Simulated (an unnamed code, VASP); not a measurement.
**One calculation of SbMo3, two programs**

```xyz
8
Lattice="5.6522 0.0000 0.0000 -2.8261 4.8950 0.0000 0.0000 0.0000 4.8663" Properties=species:S:1:pos:R:3 pbc="T T T"
Sb    0.0000    3.2633    1.2166
Sb    2.8261    1.6317    3.6497
Mo    2.8261    3.2907    1.2166
Mo   -1.4367    4.0928    3.6497
Mo    1.3894    0.8022    1.2166
Mo    0.0000    1.6043    3.6497
Mo    4.2629    0.8022    1.2166
Mo    1.4367    4.0928    3.6497
```

Alike in both runs: functional PBE; k mesh 6 × 6 × 4; occupations gaussian, width 0.1 eV; no spin polarisation.

The unnamed code relaxed the structure, and its values are those at the end. VASP's run is a single point on that final structure, the one shown.

|  | VASP | unnamed code |
| --- | --- | --- |
| version | VASP 6.6.1 | unnamed code |
| potentials or method | VASP PAW PBE potentials, release 64 (Sb, Mo_sv) | scalar-relativistic, plane waves, PAW |
| plane-wave cutoff (eV) | 520 | 420 |
| valence electrons in the cell | 94 | 114 |

```tsv
	VASP	unnamed code	unnamed code less VASP
gap on the k mesh at the Fermi level (eV)	none	none	-
pressure (GPa)	0.5	0.3	-0.25
rms of the force components (eV/Å)	0.015	0.017	+0.0023
```

A gap of «none» marks a metal or a gap that the smearing closes. VASP's potentials hold 94 valence electrons a cell and the unnamed code's 114, so a difference there can come from the potentials and not from the codes.

Spin-orbit coupling is off throughout.

Time and hardware:

|  | unnamed code | VASP |
| --- | --- | --- |
| wall time | 41 s | not given |
| run on | 1 thread | 1 core |
| processor | Arm Neoverse V2 | Intel Xeon 6975P-C (Granite Rapids) |
| launch command | `dft run input.yaml --threads 1 --pin off --max-ram 2560MiB --backend cpu --events-out ev --progress --plain --runs-dir out` | `mpirun -np 1 vasp_std > vasp.out` |

Each time is that of a single run on a shared host, so it is rough. The unnamed code's time covers its whole relaxation, of 3 steps. The unnamed code was a development build. These times show the scale of the cost.
